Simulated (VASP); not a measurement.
The system is GaP.

```
CELL_PARAMETERS angstrom
0.00000 2.72525 2.72525
2.72525 0.00000 2.72525
2.72525 2.72525 0.00000
ATOMIC_POSITIONS crystal
Ga 0.01522 0.02938 0.97871
P 0.26783 0.26120 0.23418
```

```yaml
Program: VASP 6.6.1
Task: relaxation of the atoms
Functional: PBEsol
Potentials_or_basis: VASP PAW PBE potentials, release 64 (Ga_d, P)
Cutoff: 520 eV
k_mesh: 5 × 5 × 5
Occupations: gaussian, width 0.01 eV
Spin: no spin polarisation
```

At the start: pressure -0.4 GPa; volume 20.24 Å³/atom.

Question: How do energy, volume and symmetry change on relaxing?

Answer: Over 3 steps the energy falls by 8.1 meV/atom at a fixed cell; space group R3m (No. 160, to 0.1 Å) before, F-43m (No. 216, to 0.1 Å).

The path:
| step | energy change (eV) | largest force (eV/Å) | pressure (GPa) |
| --- | --- | --- | --- |
| 1 | 0.0000 | 0.5346 | -0.38 |
| 2 | -0.0159 | 0.0778 | -0.50 |
| 3 | -0.0162 | 0.0309 | -0.50 |

Final structure:
```
CELL_PARAMETERS angstrom
0.00000 2.72525 2.72525
2.72525 0.00000 2.72525
2.72525 2.72525 0.00000
ATOMIC_POSITIONS crystal
Ga 0.01615 0.02044 0.98129
P 0.26690 0.27014 0.23160
```

Caveat: the PAW data sets were made with another functional, which shifts forces and pressure a little; the relaxation stopped at a loose force limit of 0.05 eV/Å, so its end isn't a converged minimum.

The PBEsol relaxation behind this (2 atoms in its input) took 2 min on one MPI rank of Intel Xeon 8259CL. Command: `mpirun -np 1 vasp_std > vasp.out`. The host was shared, so the time is rough.
